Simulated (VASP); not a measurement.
Wanted: the native input for a VASP 6.6.1 run.

```yaml
Task: single point
Functional: LDA
Potentials_or_basis: VASP PAW LDA potentials, release 64 (Pd, Te)
Cutoff: 500 eV
k_mesh: 5 × 5 × 5
Occupations: gaussian, width 0.05 eV
Spin: collinear spin
Starting_moments: "[2.0, 0.0] μB"
Fixed_moment: 2 μB
Dipole_correction: no
Further_INCAR_settings: ALGO = Normal; EDIFF = 1e-06; NBANDS = 19
```

The structure of TePd lies in POSCAR:

```
TePd
1.0
    4.0347723400      0.0000000000      0.0000000000
   -2.0173861700      3.4942153400      0.0000000000
    0.0000000000      0.0000000000      3.9377379000
Pd Te
1 1
Direct
    0.0000000000      0.0000000000      0.0000000000
    0.6666666667      0.3333333333      0.5000000000
```

The input as run:

INCAR

```
PREC = Accurate
ENCUT = 500
EDIFF = 1E-6
ISMEAR = 0
SIGMA = 0.05
LREAL = F
LASPH = T
NELM = 200
ALGO = Normal
ISIF = 2
LWAVE = F
LCHARG = T
ISPIN = 2
MAGMOM = 2 0
LORBIT = 11
NUPDOWN = 2.0
LMAXMIX = 4
GGA = CA
LELF = T
LVHAR = T
NBANDS = 19
GGA_COMPAT = F
```

KPOINTS

```
Automatic mesh
0
Gamma
  5 5 5
```

Potentials or basis: VASP PAW LDA potentials, release 64 (Pd, Te).

Run with:

```sh
$ cat potpaw_LDA.64/Pd/POTCAR potpaw_LDA.64/Te/POTCAR > POTCAR
$ mpirun -np 1 vasp_std > vasp.out
```

Results of the run:

```json
{"Pressure": "-11.1 GPa", "Net moment": "2.00 μB per cell", "Site moments": "Pd +0.83; Te +0.65 μB", "Valence electrons inside the program's atomic spheres": "Pd 9.03; Te 3.26"}
```

Caveat: the cell stands under tension; the total moment is fixed, so each spin has its own Fermi level and the state may be an excited one.

Run time: 24 s on 1 thread of Intel Xeon 8481C (shared host), peak memory 0.17 GiB.
